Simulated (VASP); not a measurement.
The system is Cr.

```xyz
1
Lattice="-0.0174 1.8156 1.8107 1.8310 -0.0170 1.8103 1.8559 1.8401 -0.0419" Properties=species:S:1:pos:R:3 pbc="T T T"
Cr    0.0000    0.0000    0.0000
```

Base run:

| Item | Value |
| --- | --- |
| Program | VASP 6.6.1 |
| Functional | PBE |
| Potentials or basis | VASP PAW PBE potentials, release 64 (Cr_pv) |
| Cutoff | 520 eV |
| k mesh | 10 × 10 × 10 |
| Occupations | fermi-dirac, width 0.05 eV |
| Spin | collinear spin, ferromagnetic start |
| Starting moments | [3.8] μB |
| Fixed moment | 3.8 μB |

Its results: pressure 61.4 GPa; site moments Cr +3.48 μB.

The run is repeated on the same cell with these changes: fixed moment from 3.8 μB to 4.5 μB; moments at the start from [3.8] to [4.5]. What comes out?

Pressure 89.6 GPa; site moments Cr +4.07 μB.

Caveats: the cell stands under pressure; the total moment is fixed, so each spin has its own Fermi level and the state may be an excited one.

Run times: of two timed runs behind this (PBE single point), the shorter took 78 s of wall time and the longer 90 s, on one MPI rank of Intel Xeon 6975P-C (Granite Rapids). Launch command: `mpirun -np 1 vasp_std > vasp.out`. The hosts were shared with other jobs, which can slow a run.
